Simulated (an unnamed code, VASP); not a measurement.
Two plane-wave programs on TiMnH6

File INCAR:

```
SYSTEM = TiMnH6
ALGO = Normal
EDIFF = 1E-7
EDIFFG = -0.04
ENCUT = 600
GGA = PE
IBRION = 2
ISIF = 3
ISMEAR = 0
ISPIN = 2
LASPH = .TRUE.
LCHARG = .FALSE.
LMAXMIX = 4
LORBIT = 11
LREAL = .FALSE.
LWAVE = .FALSE.
MAGMOM = 0 4 0 0 0 0 0 0
NELM = 150
NSW = 90
PREC = Accurate
SIGMA = 0.1
```

The input KPOINTS:

```
k-points
0
G
  4 4 4
  0 0 0
```

The input POSCAR:

```
TiMnH6
1.0
    0.0000000000      3.7888920300      3.7888920300
    3.7888920300      0.0000000000      3.7888920300
    3.7888920300      3.7888920300      0.0000000000
Ti Mn H
1 1 6
Direct
    0.5000000000      0.5000000000      0.5000000000
    0.0000000000      0.0000000000      0.0000000000
    0.7500000000      0.2500000000      0.2500000000
    0.2500000000      0.7500000000      0.7500000000
    0.2500000000      0.7500000000      0.2500000000
    0.7500000000      0.2500000000      0.7500000000
    0.2500000000      0.2500000000      0.7500000000
    0.7500000000      0.7500000000      0.2500000000
```

Input for the unnamed code:

```yaml
crystal:
  lattice:
    - [0.0, 3.78889203, 3.78889203]
    - [3.78889203, 0.0, 3.78889203]
    - [3.78889203, 3.78889203, 0.0]
  atoms:
    - { symbol: Ti, position: [0.5, 0.5, 0.5] }
    - { symbol: Mn, position: [0.0, 0.0, 0.0], spin: 4.0 }
    - { symbol: H, position: [0.75, 0.25, 0.25] }
    - { symbol: H, position: [0.25, 0.75, 0.75] }
    - { symbol: H, position: [0.25, 0.75, 0.25] }
    - { symbol: H, position: [0.75, 0.25, 0.75] }
    - { symbol: H, position: [0.25, 0.25, 0.75] }
    - { symbol: H, position: [0.75, 0.75, 0.25] }
basis:
  ecutwfc: 420
kpoints:
  mp_grid: { grid: [4, 4, 4] }
hamiltonian:
  xc: pbe
scf:
  occupations: { method: gaussian, width: 0.1 }
  lower_state_search: "off"
output:
  forces: true
  stress: true
  eigenvalues: true
  populations: true
magnetization:
  spin_polarized: true
relax:
  adjacent_minimum: "off"
  f_tol: 0.04
  max_steps: 70
  cell: { stress_tol: 0.4 }
```

Alike in both runs: task relaxation of cell and atoms; functional PBE; k mesh 4 × 4 × 4; occupations gaussian, width 0.1 eV; collinear spin.

|  | VASP | unnamed code |
| --- | --- | --- |
| version | VASP 6.6.1 | unnamed code |
| potentials or method | VASP PAW PBE potentials, release 64 (Ti_sv, Mn_pv, H), cutoff 600 eV | scalar-relativistic, plane waves, PAW |
| valence electrons in the cell | 31 | 33 |

The unnamed code gave:

* gap on the k mesh at the Fermi level, each at its own relaxed structure (eV): none
* net moment per atom (μB): 0.14
* size of the moment on the site where the two differ most (μB): 1.88
* relaxed volume (Å³/atom): 10.17
* relaxed cell length with the largest relative difference (Å): 4.863

Estimate VASP's values.

gap on the k mesh at the Fermi level, each at its own relaxed structure (eV): none; net moment per atom (μB): 0.14; size of the moment on the site where the two differ most (μB): 2.54; relaxed volume (Å³/atom): 10.15; relaxed cell length with the largest relative difference (Å): 4.860.

Site moments also hang on the region over which each program counts them. A gap of «none» marks a metal or a gap that the smearing closes. VASP's potentials hold 31 valence electrons a cell and the unnamed code's 33, so a difference there can come from the potentials and not from the codes.

Noted on VASP's run: the volume moved by over 15 %.

Run times:

|  | unnamed code | VASP |
| --- | --- | --- |
| wall time | 22 s | not given |
| run on | 1 thread | 1 core |
| processor | AMD EPYC 7R13 (Zen 3) | Intel Xeon 6975P-C (Granite Rapids) |
| launch command | `dft run input.yaml --threads 1 --pin off --max-ram 2048MiB --backend cpu --events-out ev --progress --plain --runs-dir out` | `mpirun -np 1 vasp_std > vasp.out` |

Each run was timed once on a host shared with other jobs, which can slow it. The unnamed code's time covers its whole relaxation, of 7 steps. The unnamed code was a development build. These times show the scale of the cost.
